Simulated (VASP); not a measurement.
A run of VASP 6.6.1 is set up as follows.

INCAR

```
ALGO     = Normal         # electronic algorithm
DIPOL    = 0.5 0.5 0.325
EDIFF    = 1E-6           # SCF threshold, eV
ENCUT    = 520            # plane-wave cutoff, eV
GGA      = PE             # functional
IDIPOL   = 3            
ISIF     = 2              # what is computed and relaxed
ISMEAR   = 0              # smearing method
ISPIN    = 2              # spin polarisation
LASPH    = True           # aspherical terms in the spheres
LCHARG   = False          # write CHGCAR
LDIPOL   = True         
LORBIT   = 11             # projections on sites
LREAL    = Auto         
LWAVE    = False          # write WAVECAR
MAGMOM   = 0 0 0 0 0 0 0 0 0 0 0 0 0 0 0 0 2 # initial moments
NBANDS   = 52             # bands
NELM     = 150            # most SCF steps
PREC     = Accurate       # precision mode
SIGMA    = 0.05           # smearing width, eV
```

The input KPOINTS:

```
k-points
0
Gamma
  4 4 1
```

File POSCAR:

```
Si
1.0
    7.7021643869      0.0000000000      0.0000000000
    0.0000000000      6.3646811531      0.0000000000
    0.0000000000      0.0000000000     19.7525435111
Si
17
Direct
    0.0000000000      0.9370679262      0.2025055658
    0.5000000000      0.9370679262      0.2025055658
    0.0000000000      0.5629320738      0.2025055658
    0.5000000000      0.5629320738      0.2025055658
    0.2500000000      0.4370679262      0.2587875160
    0.7500000000      0.4370679262      0.2587875160
    0.2500000000      0.0629320738      0.2587875160
    0.7500000000      0.0629320738      0.2587875160
    0.2500000000      0.9333044689      0.3720589473
    0.7500000000      0.9333044689      0.3720589473
    0.2500000000      0.5666955311      0.3720589473
    0.7500000000      0.5666955311      0.3720589473
    0.0000000000      0.4259907554      0.4177964983
    0.5000000000      0.4259907554      0.4177964983
    0.0000000000      0.0740092446      0.4177964983
    0.5000000000      0.0740092446      0.4177964983
    0.0000000000      0.9259907554      0.5235887116
```

Potentials or basis: VASP PAW PBE potentials, release 64 (Si).

Launch:

```console
$ cat potpaw_PBE.64/Si/POTCAR > POTCAR
$ mpirun -np 1 vasp_std > vasp.out
```

Task: Estimate the band gap on the k mesh.

Result: Zero (filled and empty bands overlap).

Task: What does it give for the net moment?

Result: 0.00 μB per cell.

Task: What does it give for the largest force?

Result: 1.522 eV/Å.

Forces in eV/Å, atoms in the order of the input:
```
Si   0.000 -0.716  0.616
Si   0.000 -0.454  0.524
Si   0.000  0.712  0.621
Si   0.000  0.496  0.597
Si   0.032  0.032 -0.609
Si  -0.032  0.032 -0.609
Si   0.075 -0.033 -0.637
Si  -0.075 -0.033 -0.637
Si   0.221 -0.163 -0.373
Si  -0.221 -0.163 -0.373
Si  -0.117 -0.072 -0.130
Si   0.117 -0.072 -0.130
Si   0.000  1.421  0.543
Si   0.000  0.047  0.014
Si   0.000 -0.479  0.450
Si   0.000  0.008  0.151
Si   0.000 -0.565 -0.014
```

Time and hardware: the PBE single point behind this (17 atoms in its input) needed 53 min of wall time on one MPI rank of virtual AMD Turin. The host was shared with other jobs, which can slow a run.
